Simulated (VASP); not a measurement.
A run of VASP 6.6.1 is set up as follows.

Contents of INCAR:

```
SYSTEM = LiBiSe2
ALGO     = Normal         ! electronic algorithm
EDIFF    = 1E-6           ! SCF threshold, eV
ENCUT    = 520            ! plane-wave cutoff, eV
GGA      = PS             ! functional
ISIF     = 2              ! what is computed and relaxed
ISMEAR   = -1             ! smearing method
LASPH    = .TRUE.         ! aspherical terms in the spheres
LCHARG   = .TRUE.         ! write CHGCAR
LELF     = .TRUE.         ! ELF
LREAL    = .FALSE.        ! projectors in reciprocal space
LVHAR    = .TRUE.       
LWAVE    = .FALSE.        ! write WAVECAR
NBANDS   = 23             ! bands
NELM     = 100            ! most SCF steps
PREC     = Accurate       ! precision mode
SIGMA    = 0.02           ! smearing width, eV
```

The input KPOINTS:

```
k-points
0
G
  6 6 6
  0 0 0
```

Contents of POSCAR:

```
LiBiSe2
1.0
    2.0403072695      1.1779719513      6.4859331043
   -2.0403072695      1.1779719513      6.4859331043
    0.0000000000     -2.3559439025      6.4859331043
Li Bi Se
1 1 2
Direct
    1.0000000000      0.0000000000      0.0000000000
    0.5000000000      0.5000000000      0.5000000000
    0.2561707975      0.2561707975      0.2561707975
    0.7438292025      0.7438292025      0.7438292025
```

Potentials or basis: VASP PAW PBE potentials, release 64 (Li_sv, Bi_d, Se).

The run is started by

```bash
$ cat potpaw_PBE.64/Li_sv/POTCAR potpaw_PBE.64/Bi_d/POTCAR potpaw_PBE.64/Se/POTCAR > POTCAR
$ mpirun -np 1 vasp_std > vasp.out
```

(1) What does it give for the band gap on the k mesh?

(2) What does it give for the largest force?

Answers

(1) 0.89 eV.

(2) 0.007 eV/Å.

Caveat: the PAW data sets were made with another functional, which shifts forces and pressure a little; spin-orbit coupling is left out, which moves the levels of the heavy elements.

Cost: the PBEsol single point behind this (4 atoms in its input) took 2.5 min (wall time) on one MPI rank of Intel Xeon Platinum 8488C (Sapphire Rapids). The host was shared with other jobs.
